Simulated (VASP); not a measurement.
# Al2Ni3 (I4/mmm) in VASP: a series of runs

The runs below take Al2Ni3 through single point, with PBE.

Program: VASP 6.6.1. These are calculated values, not measurements. Logs are shortened: lines on timing, memory, paths and dates and some standing lists are left out, and cuts for length are marked.

### 1 The cell of the first run

Symmetry: I4/mmm, No. 139, tetragonal system. The conventional cell has a = 2.589 Å, b = 2.589 Å, c = 18.310 Å, α = 90.00°, β = 90.00°, γ = 90.00°. Within 3.4 Å of Al (site symmetry 4mm) lie 4 Al at 2.59 Å and 8 Ni at 2.59 Å. Ni (site symmetry 4/mmm) has 4 Ni at 2.59 Å and 8 Al at 2.59 Å within 3.4 Å. Ni (site symmetry 4mm) has 8 Ni at 2.59 Å and 4 Al at 2.59 Å within 3.4 Å.

### 2 Single point, PBE, collinear spin, ferrimagnetic start

INCAR

```
SYSTEM = Al2Ni3
PREC = Accurate ; ENCUT = 520
EDIFF = 1E-7 ; ISMEAR = 0
SIGMA = 0.1 ; LREAL = .False.
LASPH = .True. ; NELM = 150
ALGO = Normal ; ISIF = 2
LWAVE = .False. ; LCHARG = .False.
ISPIN = 2 ; MAGMOM = 0 0 2 -2 -2
LORBIT = 11 ; LMAXMIX = 4
GGA = PE ; NBANDS = 30
```

KPOINTS

```
Automatic mesh
0
Gamma
  10 10 10
  0 0 0
```

POSCAR

```
Al2Ni3
1.0
   -1.2947063600      1.2947063600      9.1549564800
    1.2947063600     -1.2947063600      9.1549564800
    1.2947063600      1.2947063600     -9.1549564800
Al Ni
2 3
Direct
    0.9000000000      0.9000000000      0.0000000000
    0.1000000000      0.1000000000      0.0000000000
    0.5000000000      0.5000000000      0.0000000000
    0.7000000000      0.7000000000      0.0000000000
    0.3000000000      0.3000000000      0.0000000000
```

Potentials or basis: VASP PAW PBE potentials, release 64 (Al, Ni).

The run is started by

```
$ cat potpaw_PBE.64/Al/POTCAR potpaw_PBE.64/Ni/POTCAR > POTCAR
$ mpirun -np 1 vasp_std > vasp.out
```

OUTCAR:

```text
SYSTEM = Al2Ni3
   PREC = Accurate
   ENCUT = 520
   EDIFF = 1E-7
   ISMEAR = 0
   LREAL = .False.
   LASPH = .True.
   NELM = 150
   ISIF = 2
   ISPIN = 2
   LORBIT = 11
   GGA = PE

 ion  position               nearest neighbor table
   1  0.900  0.900  0.000-   3 2.59   3 2.59   3 2.59   5 2.59   3 2.59   5 2.59   5 2.59   5 2.59

   2  0.100  0.100  0.000-   4 2.59   4 2.59   4 2.59   3 2.59   4 2.59   3 2.59   3 2.59   3 2.59

   3  0.500  0.500  0.000-   2 2.59   2 2.59   2 2.59   1 2.59   2 2.59   1 2.59   1 2.59   1 2.59

   4  0.700  0.700  0.000-   5 2.59   5 2.59   5 2.59   5 2.59   2 2.59   2 2.59   2 2.59   2 2.59

   5  0.300  0.300  0.000-   4 2.59   4 2.59   4 2.59   4 2.59   1 2.59   1 2.59   1 2.59   1 2.59

  LATTYP: Found a body centered tetragonal cell.
 ALAT       =     2.5894127200
 C/A-ratio  =     7.0710678211

  Lattice vectors:

 A1 = (  -1.2947063600,   1.2947063600,   9.1549564800)
 A2 = (   1.2947063600,  -1.2947063600,   9.1549564800)
 A3 = (   1.2947063600,   1.2947063600,  -9.1549564800)

Analysis of symmetry for initial positions (statically):
=====================================================================
 Subroutine PRICEL returns:
 Original cell was already a primitive cell.

 Routine SETGRP: Setting up the symmetry group for a
 body centered tetragonal supercell.

 Subroutine GETGRP returns: Found 16 space group operations
 (whereof 16 operations were pure point group operations)
 out of a pool of 16 trial point group operations.

The static configuration has the point symmetry D_4h.

Analysis of symmetry for dynamics (positions and initial velocities):
=====================================================================
 Subroutine PRICEL returns:
 Original cell was already a primitive cell.

 Routine SETGRP: Setting up the symmetry group for a
 body centered tetragonal supercell.

 Subroutine GETGRP returns: Found 16 space group operations
 (whereof 16 operations were pure point group operations)
 out of a pool of 16 trial point group operations.

The dynamic configuration has the point symmetry D_4h.

Analysis of structural, dynamic, and magnetic symmetry:
=====================================================================
 Subroutine PRICEL returns:
 Original cell was already a primitive cell.

 Routine SETGRP: Setting up the symmetry group for a
 body centered tetragonal supercell.

 Subroutine GETGRP returns: Found 16 space group operations
 (whereof 16 operations were pure point group operations)
 out of a pool of 16 trial point group operations.

[... 131 lines left out ...]
   GGA     = PE    functional components
   LHFCALC =     F    Hartree Fock is set to
   AEXX    =    0.0000 exact exchange contribution
   IVDW    =     0    specifies the selected vdW correction
   LEPSILON=     F    determine dielectric tensor
   LRPA    =     F    only Hartree local field effects (RPA)
 spin polarized calculation
 Gauss-broadening in eV      SIGMA  =   0.10
  energy-cutoff  :      520.00
  volume of cell :       61.38
 maximum number of plane-waves:      1670
 NGX is ok and might be reduce to    70
   NGX = 35   NGY = 35   NGZ = 35

 number of electron      35.9999997 magnetization      -0.0002514

 Free energy of the ion-electron system (eV)
  ---------------------------------------------------
  ext. energy  EPLUGINS =         0.00000000
  ---------------------------------------------------
  free energy    TOTEN  =       -25.99719467 eV

  energy without entropy =      -25.98594377  energy(sigma->0) =      -25.99156922

 E-fermi :   9.2330     XC(G=0): -12.0521

 val. band max:        9.2190245376   @ k =  -0.1000  -0.2000   0.1000
 cond. band min:       9.2343320765   @ k =   0.4000   0.0000   0.0000
 fundamental gap:      0.0153075389
 Fermi energy:         9.2329744992

 spin component 1

 k-point     1 :       0.0000    0.0000    0.0000
  band No.  band energies     occupation
      1      -1.5383      1.00000
      2      -0.2911      1.00000
      3       1.6727      1.00000
      4       4.9115      1.00000
      5       5.1541      1.00000
      6       6.1403      1.00000
[... 781 lines left out ...]
     29      18.4125      0.00000
     30      18.5553      0.00000

 [... further k-points ...]

 spin component 2

 k-point     1 :       0.0000    0.0000    0.0000
  band No.  band energies     occupation
      1      -1.5383      1.00000
      2      -0.2911      1.00000
      3       1.6726      1.00000
      4       4.9114      1.00000
      5       5.1540      1.00000
      6       6.1404      1.00000
[... 781 lines left out ...]
     29      18.4124      0.00000
     30      18.5552      0.00000

 [... further k-points ...]
[... 5 lines left out ...]
  --------------------------------------------------------------------------------------
  -------------------------------------------------------------------------------------
  Total        0.6015697      0.6015697     -5.5930962      0.0000000      0.0000000      0.0000000
  in kB       15.7013750     15.7013750   -145.9835887      0.0000000      0.0000000      0.0000000
  external PRESSURE =     -38.1936129 kB  Pullay stress =       0.0000000 kB

 VOLUME and BASIS-vectors are now :
 -----------------------------------------------------------------------------
  energy-cutoff  :      520.00
  volume of cell :       61.38
      direct lattice vectors                 reciprocal lattice vectors
    -1.294706360  1.294706360  9.154956480     0.000000000  0.386187954  0.054615224
     1.294706360 -1.294706360  9.154956480     0.386187954  0.000000000  0.054615224
     1.294706360  1.294706360 -9.154956480     0.386187954  0.386187954  0.000000000

 POSITION                                       TOTAL-FORCE (eV/Angst)
 -----------------------------------------------------------------------------------
      0.00000      0.00000     16.47892        -0.000000     -0.000000     -0.351391
      0.00000      0.00000      1.83099         0.000000      0.000000      0.351391
      0.00000      0.00000      9.15496        -0.000000     -0.000000     -0.000000
      0.00000      0.00000     12.81694        -0.000000     -0.000000     -0.348661
      0.00000      0.00000      5.49297         0.000000      0.000000      0.348661
 -----------------------------------------------------------------------------------
    total drift:                                0.000000     -0.000000     -0.000000

  FREE ENERGIE OF THE ION-ELECTRON SYSTEM (eV)
  ---------------------------------------------------
  free  energy   TOTEN  =       -25.9971946664 eV

  energy  without entropy=      -25.9859437694  energy(sigma->0) =      -25.99156922

 total charge

# of ion       s       p       d       tot
------------------------------------------
    1        0.397   0.413   0.000   0.810
    2        0.397   0.413   0.000   0.810
    3        0.463   0.502   8.405   9.370
    4        0.455   0.441   8.360   9.256
    5        0.455   0.441   8.360   9.256
--------------------------------------------------
tot          2.167   2.211  25.124  29.501

 magnetization (x)

# of ion       s       p       d       tot
------------------------------------------
    1        0.000  -0.000   0.000   0.000
    2        0.000  -0.000   0.000   0.000
    3        0.000  -0.000   0.000   0.000
    4       -0.000  -0.000  -0.000  -0.000
    5       -0.000  -0.000  -0.000  -0.000
--------------------------------------------------
tot         -0.000  -0.000  -0.000  -0.000
```

It took 75 min on 1 thread of Intel Xeon Platinum 8259CL at 2.50GHz (Skylake/Cascade Lake), shared host; peak memory 1.1 GiB.

What came out:

```
Free energy                                           : -25.9972 eV
Pressure                                              : -3.8 GPa
Largest force                                         : 0.351 eV/Å
Band gap on the k mesh                                : zero (filled and empty bands overlap)
Net moment                                            : 0.00 μB per cell
Valence electrons inside the program's atomic spheres : Al 0.81; Ni 9.37, 9.26 (each value once)
```

Forces on the atoms (eV/Å):
```
Al   0.000  0.000 -0.351
Al   0.000  0.000  0.351
Ni   0.000  0.000  0.000
Ni   0.000  0.000 -0.349
Ni   0.000  0.000  0.349
```

Levels at points of the mesh, in eV from the Fermi level:
Spin up:
| k point | band 16 | band 17 | band 18 | band 19 | band 20 | band 21 |
| --- | --- | --- | --- | --- | --- | --- |
| (0.00, 0.00, 0.00) | -0.87 | -0.68 | -0.68 | -0.65 | -0.34 | 6.72 |
| (0.50, 0.00, 0.00) | -0.86 | -0.66 | -0.66 | 0.15 | 0.22 | 1.97 |
| (0.50, 0.50, 0.00) | -0.02 | 0.28 | 0.89 | 2.42 | 2.50 | 2.85 |
| (0.50, 0.50, 0.50) | -0.67 | -0.67 | -0.65 | -0.34 | -0.02 | 4.53 |
Spin down:
| k point | band 16 | band 17 | band 18 | band 19 | band 20 | band 21 |
| --- | --- | --- | --- | --- | --- | --- |
| (0.00, 0.00, 0.00) | -0.87 | -0.68 | -0.68 | -0.65 | -0.34 | 6.72 |
| (0.50, 0.00, 0.00) | -0.86 | -0.66 | -0.66 | 0.15 | 0.22 | 1.97 |
| (0.50, 0.50, 0.00) | -0.02 | 0.28 | 0.89 | 2.42 | 2.50 | 2.85 |
| (0.50, 0.50, 0.50) | -0.67 | -0.67 | -0.65 | -0.34 | -0.02 | 4.53 |

Caveat: the stress differs along the axes, from -15 to 2 GPa; the moments typed at the start vanished in this run.

### 3 Single point, PBE

This run uses another cell than the first one, of 11.87 Å³/atom.

INCAR

```
SYSTEM = Al2Ni3
PREC = Accurate
ENCUT = 600
EDIFF = 1E-6
ISMEAR = -1
SIGMA = 0.15
LREAL = .FALSE.
LASPH = .TRUE.
NELM = 120
ALGO = Normal
ISIF = 2
LWAVE = .FALSE.
LCHARG = .FALSE.
GGA = PE
NBANDS = 26
GGA_COMPAT = .FALSE.
```

KPOINTS

```
Automatic mesh
0
G
  20 20 20
  0 0 0
```

POSCAR

```
Al2Ni3
1.0
   -1.4545825306      1.4545825306      7.0108836577
    1.4545825306     -1.4545825306      7.0108836577
    1.4545825306      1.4545825306     -7.0108836577
Al Ni
2 3
Direct
    0.8956303753      0.8956303753      0.0000000000
    0.1043696247      0.1043696247      0.0000000000
    0.5000000000      0.5000000000      0.0000000000
    0.6976454806      0.6976454806      0.0000000000
    0.3023545194      0.3023545194      0.0000000000
```

Potentials or basis: VASP PAW PBE potentials, release 64 (Al, Ni).

The run is started by

```
$ cat potpaw_PBE.64/Al/POTCAR potpaw_PBE.64/Ni/POTCAR > POTCAR
$ mpirun -np 1 vasp_std > vasp.out
```

OUTCAR:

```text
SYSTEM = Al2Ni3
   PREC = Accurate
   ENCUT = 600
   EDIFF = 1E-6
   ISMEAR = -1
   LREAL = .FALSE.
   LASPH = .TRUE.
   NELM = 120
   ISIF = 2
   GGA = PE

 ion  position               nearest neighbor table
   1  0.896  0.896  0.000-   5 2.44   5 2.44   5 2.44   5 2.44   3 2.52   3 2.52   3 2.52   3 2.52
                             4 2.78   2 2.93
   2  0.104  0.104  0.000-   4 2.44   4 2.44   4 2.44   4 2.44   3 2.52   3 2.52   3 2.52   3 2.52
                             5 2.78   1 2.93
   3  0.500  0.500  0.000-   1 2.52   2 2.52   2 2.52   2 2.52   2 2.52   1 2.52   1 2.52   1 2.52
                             4 2.77   5 2.77
   4  0.698  0.698  0.000-   2 2.44   2 2.44   2 2.44   2 2.44   5 2.53   5 2.53   5 2.53   5 2.53
                             3 2.77   1 2.78
   5  0.302  0.302  0.000-   1 2.44   1 2.44   1 2.44   1 2.44   4 2.53   4 2.53   4 2.53   4 2.53
                             3 2.77   2 2.78

  LATTYP: Found a body centered tetragonal cell.
 ALAT       =     2.9091650612
 C/A-ratio  =     4.8198596575

  Lattice vectors:

 A1 = (  -1.4545825306,   1.4545825306,   7.0108836577)
 A2 = (   1.4545825306,  -1.4545825306,   7.0108836577)
[... 177 lines left out ...]
  free energy    TOTEN  =       -26.72753916 eV

  energy without entropy =      -26.50745012  energy(sigma->0) =      -26.61749464

 E-fermi :   9.6080     XC(G=0): -12.2121

 val. band max:        9.6077756190   @ k =   0.4500   0.3000   0.0500
 cond. band min:       9.6085425259   @ k =   0.4500   0.2500   0.1500
 fundamental gap:      0.0007669069
 Fermi energy:         9.6079985140

 k-point     1 :       0.0000    0.0000    0.0000
  band No.  band energies     occupation
      1      -1.0399      2.00000
      2       1.5360      2.00000
      3       2.6211      2.00000
      4       6.1811      2.00000
      5       6.4464      2.00000
      6       6.6679      2.00000
[... 685 lines left out ...]
     25      17.7821      0.00000
     26      18.9314      0.00000

 [... further k-points ...]
[... 5 lines left out ...]
  --------------------------------------------------------------------------------------
  -------------------------------------------------------------------------------------
  Total        0.0036369      0.0036369     -0.0244121      0.0000000     -0.0000000      0.0000000
  in kB        0.0982045      0.0982045     -0.6591843      0.0000000     -0.0000000      0.0000000
  external PRESSURE =      -0.1542584 kB  Pullay stress =       0.0000000 kB

 VOLUME and BASIS-vectors are now :
 -----------------------------------------------------------------------------
  energy-cutoff  :      600.00
  volume of cell :       59.33
      direct lattice vectors                 reciprocal lattice vectors
    -1.454582531  1.454582531  7.010883658     0.000000000  0.343741238  0.071317686
     1.454582531 -1.454582531  7.010883658     0.343741238  0.000000000  0.071317686
     1.454582531  1.454582531 -7.010883658     0.343741238  0.343741238  0.000000000

 POSITION                                       TOTAL-FORCE (eV/Angst)
 -----------------------------------------------------------------------------------
      0.00000      0.00000     12.55832         0.000000      0.000000      0.000502
      0.00000      0.00000      1.46345         0.000000      0.000000     -0.000502
      0.00000      0.00000      7.01088         0.000000      0.000000      0.000000
      0.00000      0.00000      9.78222        -0.000000     -0.000000      0.013935
      0.00000      0.00000      4.23954         0.000000      0.000000     -0.013935
 -----------------------------------------------------------------------------------
    total drift:                                0.000000      0.000000     -0.000000

  FREE ENERGIE OF THE ION-ELECTRON SYSTEM (eV)
  ---------------------------------------------------
  free  energy   TOTEN  =       -26.7275391585 eV

  energy  without entropy=      -26.5074501151  energy(sigma->0) =      -26.61749464
```

Run time: 68 min. Hardware: 1 thread of Intel Xeon Platinum 8488C (Sapphire Rapids), shared host; peak memory 1.2 GiB.

What came out:

```
Free energy            : -26.7275 eV
Pressure               : 0.0 GPa
Largest force          : 0.014 eV/Å
Band gap on the k mesh : zero (bands 18 and 19 overlap by 1.49 eV)
```

Forces in eV/Å, atoms in the order of the input:
```
Al   0.000  0.000  0.001
Al   0.000  0.000 -0.001
Ni   0.000  0.000  0.000
Ni   0.000  0.000  0.014
Ni   0.000  0.000 -0.014
```

Stress tensor (GPa, compression positive):
```
 0.01  0.00  0.00
 0.00  0.01  0.00
 0.00  0.00 -0.07
```

Spin polarisation is off, so any magnetic state and its effect on volume and gap are missing.
